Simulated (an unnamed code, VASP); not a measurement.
## Two plane-wave programs on InAs

```
In As
1.0
     0.00000    3.42939    2.42458
     3.42939    0.00000    2.42458
     3.42939    3.42939    0.00000
In As
1 1
Direct
  0.00000 0.00000 0.00000
  0.75000 0.75000 0.75000
```

Alike in both runs: task single point; functional r2SCAN; k mesh 10 × 10 × 10; occupations gaussian, width 0.03 eV; no spin polarisation.

|  | VASP | unnamed code |
| --- | --- | --- |
| version | VASP 6.6.1 | unnamed code |
| potentials or method | VASP PAW PBE potentials, release 64 (In_d, As) | scalar-relativistic, plane waves, PAW |
| plane-wave cutoff (eV) | 520 | 500 |
| valence electrons in the cell | 18 | 28 |

|  | VASP | unnamed code | unnamed code less VASP |
| --- | --- | --- | --- |
| gap on the k mesh at the Fermi level (eV) | none | none | - |
| pressure (GPa) | -2.3 | -2.3 | 0.00 |
| traceless stress, the component that is largest in VASP (GPa) | 4.61 | 4.62 | +0.006 |

VASP's potentials were made for PBE, not for r2SCAN. A gap of «none» marks a metal or a gap that the smearing closes. The functional is the same, so the differences come from potentials, cutoffs and numerics. VASP's potentials hold 18 valence electrons a cell and the unnamed code's 28, so a difference there can come from the potentials and not from the codes.

Run times:

- unnamed code: 44 s of wall time on 1 thread of an Intel Xeon at 2.5 GHz (Skylake/Cascade Lake), started by `dft run input.yaml --threads 1 --pin off --max-ram 2560MiB --backend cpu --events-out ev --progress --plain --runs-dir out`.

Each time is that of a single run on a host shared with other jobs, which can slow it. A run may also have computed things that aren't shown. The unnamed code was a development build.
